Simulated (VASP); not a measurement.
C, 2 atoms in the cell. The structure is trigonal, space group R-3m (No. 166). Conventional cell: a = 2.456 Å, b = 2.456 Å, c = 9.790 Å, α = 90.00°, β = 90.00°, γ = 120.00°. C (site symmetry 3m) has 3 C at 1.42 Å within 1.9 Å.  This cell differs from its parent crystal: strain +0.000 along x and y, -0.025 along z.

- Program: VASP 6.6.1
- Task: single point
- Functional: LDA
- Potentials or basis: VASP PAW LDA potentials, release 64 (C)
- Cutoff: 600 eV
- k mesh: 12 × 12 × 12
- Occupations: gaussian, width 0.05 eV
- Spin: no spin polarisation
- Dipole correction: no
- Further INCAR settings: ALGO = Normal; EDIFF = 1e-06; NBANDS = 11

Potentials or basis: VASP PAW LDA potentials, release 64 (C).

Run with:

```console
$ cat potpaw_LDA.64/C/POTCAR > POTCAR
$ mpirun -np 1 vasp_std > vasp.out
```

Hardware: 1 thread of Intel Xeon 8481C, with other jobs on the host.

Problem. How long does it take, and how much memory?

Solution. Wall time 31 s on 1 thread of Intel Xeon 8481C, with other jobs on the host, peak memory 0.16 GiB. Counts: scf iterations 11, k points 189.
